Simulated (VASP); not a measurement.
## Mg8O9 (a cell with a defect): relaxation of the atoms with PBE+D3(BJ)

The system is Mg8O9 (a cell with a defect).

```
Mg O
1.0
     0.00000    4.30300    4.30300
     4.30300    0.00000    4.30300
     4.30300    4.30300    0.00000
Mg O
8 9
Direct
  0.00000 0.00000 0.00000
  0.00000 0.00000 0.50000
  0.00000 0.50000 0.00000
  0.00000 0.50000 0.50000
  0.50000 0.00000 0.00000
  0.50000 0.00000 0.50000
  0.50000 0.50000 0.00000
  0.50000 0.50000 0.50000
  0.25000 0.25000 0.25000
  0.25000 0.25000 0.75000
  0.25000 0.75000 0.25000
  0.25000 0.75000 0.75000
  0.75000 0.25000 0.25000
  0.75000 0.25000 0.75000
  0.75000 0.75000 0.25000
  0.75000 0.75000 0.75000
  0.86698 0.87031 0.36999
```

```
Program                : VASP 6.6.1
Task                   : relaxation of the atoms
Functional             : PBE
Dispersion             : D3(BJ)
Potentials or basis    : VASP PAW PBE potentials, release 64 (Mg, O)
Cutoff                 : 520 eV
k mesh                 : 3 × 3 × 3
Occupations            : gaussian, width 0.05 eV
Spin                   : collinear spin
Starting moments       : [0.0, 0.0, 0.0, 0.0, 0.0, 0.0, 0.0, 0.0, 0.0, 0.0, 0.0, 0.0, 0.0, 0.0, 0.0, 0.0, 1.0] μB
Dipole correction      : no
Further INCAR settings : LREAL = Auto; ALGO = Normal; EDIFF = 1e-06; IBRION = 2; EDIFFG = -0.03; NSW = 80
```

| Item | Value |
| --- | --- |
| Energy gained by relaxing | 331.8 meV/atom |
| Ionic steps | 72 |
| Pressure after relaxing | 3.5 GPa |
| Largest force after relaxing | 0.021 eV/Å |
| Band gap on the k mesh | 3.38 eV |
| Net moment | 0.00 μB per cell |
| Valence electrons inside the program's atomic spheres | Mg 0.42, 0.37 (each value once); O 5.06, 5.13, 5.08, 5.12 (each value once) |
| Dispersion energy per atom | -0.274 eV |

Forces on the atoms (eV/Å):
```
Mg   0.008  0.010 -0.015
Mg   0.000 -0.002 -0.004
Mg   0.013  0.002  0.006
Mg   0.001  0.000  0.001
Mg   0.006  0.004  0.006
Mg  -0.014  0.006  0.002
Mg   0.001 -0.005 -0.002
Mg   0.003 -0.001  0.017
O   -0.003 -0.012  0.015
O   -0.011  0.004  0.001
O   -0.004 -0.011 -0.008
O   -0.005  0.018 -0.008
O    0.001 -0.002  0.007
O    0.011 -0.006 -0.004
O    0.001 -0.011  0.011
O    0.002  0.002 -0.007
O   -0.009  0.004 -0.018
```

Stress tensor (GPa, compression positive):
```
3.59 3.45 3.42
3.45 3.33 3.44
3.42 3.44 3.72
```

Step by step:
```tsv
step	energy change (eV)	largest force (eV/Å)	pressure (GPa)
1	0.0000	6.2897	10.46
3	-3.0470	0.5306	5.88
5	-3.0796	0.2096	6.16
7	-3.0882	0.1673	6.04
9	-3.0980	0.2508	5.95
11	-3.1468	0.7676	5.88
13	-2.5816	4.3444	9.54
15	-3.4886	4.5414	5.90
17	-3.4897	4.5401	5.91
19	-3.4937	4.5337	5.96
21	-3.4959	4.4949	6.19
23	-3.5019	4.5068	6.09
25	-3.5387	4.4668	6.03
27	-3.6822	4.3043	5.82
29	-4.1920	3.5464	5.21
31	-2.8148	17.7814	10.90
33	-4.6865	1.1348	5.50
35	-4.9001	1.2041	5.12
37	-5.1059	1.3614	4.57
39	-5.3328	1.7421	3.79
41	-5.5194	0.8474	3.75
43	-5.5827	0.6760	3.73
45	-5.5969	0.3653	3.60
47	-5.6167	0.3219	3.65
49	-5.6277	0.1401	3.51
51	-5.6300	0.2123	3.49
53	-5.6315	0.1475	3.52
55	-5.6332	0.0890	3.50
57	-5.6354	0.0962	3.55
59	-5.6372	0.1835	3.51
61	-5.6377	0.2011	3.51
63	-5.6381	0.0988	3.53
65	-5.6388	0.0512	3.53
67	-5.6395	0.0638	3.56
69	-5.6398	0.0448	3.56
71	-5.6400	0.0334	3.55
72	-5.6402	0.0207	3.55
```

Final structure:
```xyz
17
Lattice="0.0000 4.3030 4.3030 4.3030 0.0000 4.3030 4.3030 4.3030 0.0000" Properties=species:S:1:pos:R:3 pbc="T T T"
Mg    4.3647    4.3631    0.1546
Mg    2.1902    2.1888    0.0392
Mg    6.4241    4.3598    2.2066
Mg    4.3691    2.2954    2.2173
Mg    4.3572    6.4303    2.2046
Mg    2.3037    4.3647    2.2150
Mg    2.2337    2.2346    4.3841
Mg    4.3609    4.3613    4.2685
O     2.2128    2.2125    2.2104
O     4.3651    4.3628    2.2115
O     4.3637    2.2127    4.3639
O     6.5160    4.3617    4.3639
O     2.2127    4.3630    4.3627
O     4.3631    6.5148    4.3633
O     3.9497    3.9589    6.0958
O     6.5155    6.5145    6.5148
O     4.7797    4.7689    6.9355
```

Levels at points of the mesh, in eV from the valence-band top:
Spin up:
```csv
k point,band 33,band 34,band 35,band 36,band 37,band 38
"(0.00, 0.00, 0.00)",-1.05,-0.89,-0.88,3.38,5.65,6.23
```
Spin down:
```
           k point  band 31  band 32  band 33  band 34  band 35  band 36  band 37  band 38  band 39  band 40
(0.00, 0.00, 0.00)    -1.31    -1.30    -1.05    -0.89    -0.88     3.38     5.65     6.23     6.48     6.49
```

Wall time 70 min on 4 MPI ranks on Intel(R) Xeon(R) Platinum 8488C (Sapphire Rapids) (shared host), peak memory 0.52 GiB a rank.

Caveat: the k points lie up to 0.42 Å⁻¹ apart.
